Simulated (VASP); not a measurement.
H4C2SO2: single point with r2SCAN

System: H4C2SO2.

```
C H S O
1.0
     7.49600    0.00000    0.00000
     0.00000    7.49600    0.00000
     0.00000    0.00000    7.49600
C H S O
6 12 3 6
Cartesian
  5.2194 5.2180 5.4033
  5.2694 5.6866 6.6492
  5.2392 1.9642 4.6852
  5.6576 0.8944 4.0498
  1.6681 1.8242 3.1616
  0.9901 1.9744 2.0044
  4.5510 4.3476 5.1690
  5.9528 5.5597 4.6994
  4.5601 5.3244 7.3705
  5.9305 6.4855 6.9719
  5.9639 2.6175 5.1011
  4.2298 2.2357 4.6264
  6.6712 0.4308 4.0020
  4.9523 0.3366 3.4697
  2.4758 2.5063 3.3612
  1.6688 0.9592 3.8325
  1.2612 2.7829 1.3647
  0.1278 1.3279 1.6695
  1.1688 6.9589 6.8415
  1.9854 5.7819 2.6105
  4.2074 1.6239 0.0434
  0.7118 8.2817 6.6207
  1.4400 6.1688 5.6770
  0.5860 6.0738 2.6357
  2.6266 5.0992 1.5013
  3.1088 2.4681 -0.3900
  3.8593 0.2893 0.3968
```

| Quantity | Value |
| --- | --- |
| Program | VASP 6.6.1 |
| Task | single point |
| Functional | r2SCAN |
| Potentials or basis | VASP PAW PBE potentials, release 64 (C, H, S, O) |
| Cutoff | 580 eV |
| k mesh | 1 × 1 × 1 |
| Occupations | fermi-dirac, width 0.05 eV |
| Spin | no spin polarisation |
| Dipole correction | no |
| Further INCAR settings | ALGO = Normal; EDIFF = 1e-06; NBANDS = 64 |

| Item | Value |
| --- | --- |
| Pressure | 0.4 GPa |
| Largest force | 2.050 eV/Å |

Forces on the atoms (eV/Å):
```
C   -0.232 -0.929  0.769
C   -0.370 -0.199 -0.455
C    1.392 -0.089 -0.226
C    0.804 -1.728 -0.757
C    0.021 -0.574 -1.185
C   -0.674 -1.189  1.231
H    0.603  1.274  0.036
H    0.080 -0.012 -0.680
H   -0.074 -0.064  0.429
H    0.003 -0.104 -0.131
H    0.307  0.592  0.800
H   -1.248  0.567  0.003
H   -0.659  0.968  0.312
H   -0.535 -0.537 -0.190
H    0.250  0.380  0.098
H   -0.671  0.327 -0.099
H   -0.124  0.559 -0.443
H    1.210  0.612  0.493
S    0.234 -0.846 -0.026
S    1.246 -0.149  0.170
S   -0.809  1.494 -0.470
O   -0.501  0.981 -0.129
O    0.117 -0.211 -0.067
O   -0.295 -0.230 -0.583
O   -0.967  0.287  0.522
O    1.032 -0.309  0.203
O   -0.141 -0.869  0.375
```

Stress tensor (GPa, compression positive):
```
-0.41  0.24 -0.37
 0.24  1.56  0.10
-0.37  0.10 -0.02
```

Levels at points of the mesh, in eV from the Fermi level:
```tsv
k point	band 42	band 43	band 44	band 45	band 46	band 47	band 48	band 49
(0.00, 0.00, 0.00)	-2.27	-1.79	-1.37	-1.23	1.27	1.37	1.58	4.35
```

It took 4.6 min on 1 thread of Intel(R) Xeon(R) Processor (Emerald Rapids) (shared host), peak memory 0.55 GiB.

Caveat: the k points lie up to 0.84 Å⁻¹ apart, too coarse for converged energies, forces and pressures; the atoms stand as in a frame of molecular dynamics; the PAW data sets were made with another functional, which shifts forces and pressure a little.
